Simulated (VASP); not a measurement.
Wanted: the native input for a VASP 6.6.1 run.

| Quantity | Value |
| --- | --- |
| Task | relaxation of cell and atoms |
| Functional | PBE |
| Potentials or basis | VASP PAW PBE potentials, release 64 (Ho_3, Hg, F), 4f in core |
| Cutoff | 600 eV |
| k mesh | 6 × 6 × 2 |
| Occupations | gaussian, width 0.1 eV |
| Spin | no spin polarisation |
| Dipole correction | no |
| Further INCAR settings | ALGO = Normal; EDIFF = 1e-07; IBRION = 2; EDIFFG = -0.04; NSW = 90; ISIF = 3 |

The structure of HoHgF4 lies in POSCAR:

```
HoHgF4
1.0
    3.3031920831      0.0000000000      0.0000000000
    0.0000000000      3.3031920831      0.0000000000
    0.0000000000      0.0000000000      7.5109210497
Ho Hg F
1 1 4
Direct
    0.0000000000      0.0000000000      0.0000000000
    0.5000000000      0.5000000000      0.5000000000
    0.0000000000      0.0000000000      0.7125080748
    0.5000000000      0.5000000000      0.1416552316
    0.5000000000      0.5000000000      0.8583447684
    0.0000000000      0.0000000000      0.2874919252
```

The cell was generated, and may not be a known phase.

These files were run (other wordings do the same):

INCAR

```
SYSTEM = HoHgF4
PREC     = Accurate       ! precision mode
ENCUT    = 600            ! plane-wave cutoff, eV
EDIFF    = 1E-7           ! SCF threshold, eV
ISMEAR   = 0              ! smearing method
SIGMA    = 0.1            ! smearing width, eV
LREAL    = .False.        ! projectors in reciprocal space
LASPH    = .True.         ! aspherical terms in the spheres
NELM     = 200            ! most SCF steps
ALGO     = Normal         ! electronic algorithm
ISIF     = 3              ! what is computed and relaxed
LWAVE    = .False.        ! write WAVECAR
LCHARG   = .False.        ! write CHGCAR
GGA      = PE             ! functional
IBRION   = 2              ! ionic algorithm
NSW      = 90             ! ionic steps
EDIFFG   = -0.04          ! ionic threshold
GGA_COMPAT= .False.      
NELMIN   = 4            
LMAXMIX  = 6              ! l up to which the mixer works
```

KPOINTS

```
Automatic mesh
0
Gamma
  6 6 2
  0 0 0
```

Potentials or basis: VASP PAW PBE potentials, release 64 (Ho_3, Hg, F), 4f in core.

Launch:

```sh
$ cat potpaw_PBE.64/Ho_3/POTCAR potpaw_PBE.64/Hg/POTCAR potpaw_PBE.64/F/POTCAR > POTCAR
$ mpirun -np 1 vasp_std > vasp.out
```

Results of the run:

The relaxed volume is 13.76 Å³/atom, the relaxed cell is a = 3.298 Å, b = 3.298 Å, c = 7.592 Å, α = 90.00°, β = 90.00°, γ = 90.00° and the space group after relaxing (to 0.1 Å) is P4/mmm (No. 123). The energy gained by relaxing is 0.8 meV/atom. The ionic steps are 6. The pressure after relaxing is 0.0 GPa, the largest force after relaxing is 0.040 eV/Å and the band gap on the k mesh is zero (an odd number of electrons rules out a gap without spin polarisation).

Caveat: the k points lie up to 0.41 Å⁻¹ apart in the final cell, too coarse for converged energies and pressures of a metal; spin-orbit coupling is left out, which moves the levels of the heavy elements; the 4f electrons are frozen in the core, so they carry no moment and show no levels; an odd number of electrons without spin polarisation forces a metal; a magnetic or distorted state may lie lower; the run has no spin polarisation.

Run time: 4.2 min on 1 thread of Intel(R) Xeon(R) Platinum 8488C (Sapphire Rapids) (shared host), peak memory 0.24 GiB.
